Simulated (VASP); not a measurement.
**Ca: single point with r2SCAN**

The system is Ca.

```
Ca
1.0
     3.98000    0.00000    0.00000
    -1.99000    3.44678    0.00000
     0.00000    0.00000    6.52000
Ca
2
Cartesian
  0.0000 2.4479 1.6300
  1.9900 1.1489 4.8900
```

This cell differs from its parent crystal: atom 1 (Ca) moved by (+0.000, +0.150) A along x and y.

| Property | Result |
| --- | --- |
| Program | VASP 6.6.1 |
| Task | single point |
| Functional | r2SCAN |
| Potentials or basis | VASP PAW PBE potentials, release 64 (Ca_sv) |
| Cutoff | 520 eV |
| k mesh | 12 × 12 × 8 |
| Occupations | gaussian, width 0.15 eV |
| Spin | no spin polarisation |
| Dipole correction | no |
| Further INCAR settings | ALGO = Normal; EDIFF = 1e-07; NBANDS = 17 |

```
Pressure               : -0.5 GPa
Largest force          : 0.064 eV/Å
Band gap on the k mesh : zero (bands 10 and 11 overlap by 0.71 eV)
```

Forces in eV/Å, atoms in the order of the input:
```
Ca   0.000 -0.064  0.000
Ca   0.000  0.064  0.000
```

Stress tensor (GPa, compression positive):
```
-0.74  0.00  0.00
 0.00 -0.22  0.00
 0.00  0.00 -0.40
```

Levels at points of the mesh, in eV from the Fermi level:
```tsv
k point	band 8	band 9	band 10	band 11	band 12	band 13
(0.00, 0.00, 0.00)	-24.00	-4.25	-1.00	-0.40	2.50	2.52
(0.50, 0.00, 0.00)	-24.02	-1.16	-0.82	0.28	0.50	1.54
(0.00, 0.50, 0.00)	-24.02	-1.11	-0.86	0.40	0.57	1.28
(0.00, 0.00, 0.50)	-24.01	-3.21	-3.21	1.56	1.56	2.52
(0.50, 0.00, 0.50)	-24.03	-0.63	-0.63	-0.04	-0.04	1.68
(0.00, 0.50, 0.50)	-24.03	-0.65	-0.65	0.01	0.01	1.58
```

Wall time 11 min on 1 thread of Intel(R) Xeon(R) 6975P-C (Granite Rapids), with other jobs on the host, peak memory 0.41 GiB.

Caveat: the cell differs from its parent crystal (atom 1 (Ca) moved by (+0.000, +0.150) A along x and y); the PAW data sets were made with another functional, which shifts forces and pressure a little.
